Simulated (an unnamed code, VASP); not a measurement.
## Two plane-wave programs on HCl

```
H Cl
1.0
     0.00000    2.59135    3.04229
     2.43635    0.00000    3.04229
     2.43635    2.59135    0.00000
H Cl
1 1
Cartesian
  0.0000 0.0000 0.0000
  2.4364 2.5914 3.0423
```

Alike in both runs: task single point; functional PBEsol; k mesh 18 × 18 × 18; occupations gaussian, width 0.15 eV; no spin polarisation.

|  | VASP | unnamed code |
| --- | --- | --- |
| version | VASP 6.6.1 | unnamed code |
| potentials or method | VASP PAW PBE potentials, release 64 (H, Cl) | scalar-relativistic, plane waves, PAW |
| plane-wave cutoff (eV) | 520 | 420 |
| valence electrons in the cell | 8 | 8 |

The unnamed code gave:

| Property | Result |
| --- | --- |
| gap on the k mesh at the Fermi level (eV) | none |
| pressure (GPa) | -10.7 |
| traceless stress, the component that is largest in VASP (GPa) | 7.23 |

Estimate VASP's values.

gap on the k mesh at the Fermi level (eV): none; pressure (GPa): -10.7; traceless stress, the component that is largest in VASP (GPa): 7.24.

VASP's potentials were made for PBE, not for PBEsol. A gap of «none» marks a metal or a gap that the smearing closes.

Cost of the runs:

- unnamed code: 15 s of wall time on 1 thread of an Arm Neoverse V1, started by `dft run input.yaml --threads 1 --pin off --max-ram 2560MiB --backend cpu --events-out ev --progress --plain --runs-dir out`.

Each run was timed once on a host shared with other jobs, which can slow it. A time includes anything else that the run computed. The unnamed code was a development build. These times show the scale of the cost.
